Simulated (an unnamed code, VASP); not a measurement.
## Li3Ta2O in VASP and in the unnamed code

```
CELL_PARAMETERS angstrom
2.54781 1.47098 3.32886
-2.54781 1.47098 3.32886
0.00000 -2.94195 3.32886
ATOMIC_POSITIONS crystal
Li 0.50000 0.50000 0.00000
Li 0.00000 0.50000 0.50000
Li 0.50000 0.00000 0.50000
Ta 0.18072 0.18072 0.18072
Ta 0.81928 0.81928 0.81928
O 0.50000 0.50000 0.50000
```

Alike in both runs: task single point; functional PBE; k mesh 6 × 6 × 6; occupations gaussian, width 0.1 eV; no spin polarisation.

|  | VASP | unnamed code |
| --- | --- | --- |
| version | VASP 6.6.1 | unnamed code |
| potentials or method | VASP PAW PBE potentials, release 64 (Li_sv, Ta_pv, O) | scalar-relativistic, plane waves, PAW |
| plane-wave cutoff (eV) | 520 | 420 |
| valence electrons in the cell | 37 | 41 |

The unnamed code gave:

- gap on the k mesh at the Fermi level (eV): none
- rms of the force components (eV/Å): 2.959

**Question.** Which values does VASP return?

**Answer.** gap on the k mesh at the Fermi level (eV): none; rms of the force components (eV/Å): 2.976.

Atom by atom the forces differ by 0.017 eV/Å (rms over components). A gap of «none» marks a metal or a gap that the smearing closes. The functional is the same, so the differences come from potentials, cutoffs and numerics. VASP's potentials hold 37 valence electrons a cell and the unnamed code's 41, so a difference there can come from the potentials and not from the codes.

Neither program's run includes spin-orbit coupling. Noted on VASP's run: the cutoff is under 1.25 times that of the potentials, so the pressure is a little rough.

Run times:

- unnamed code: 5.8 s of wall time on 1 thread of an Arm Neoverse N1, started by `dft run input.yaml --threads 1 --pin off --max-ram 2560MiB --backend cpu --events-out ev --progress --plain --runs-dir out`.

Each run was timed once on a shared host, so it is rough. A time includes anything else that the run computed. The unnamed code was a development build. These times show the scale of the cost.
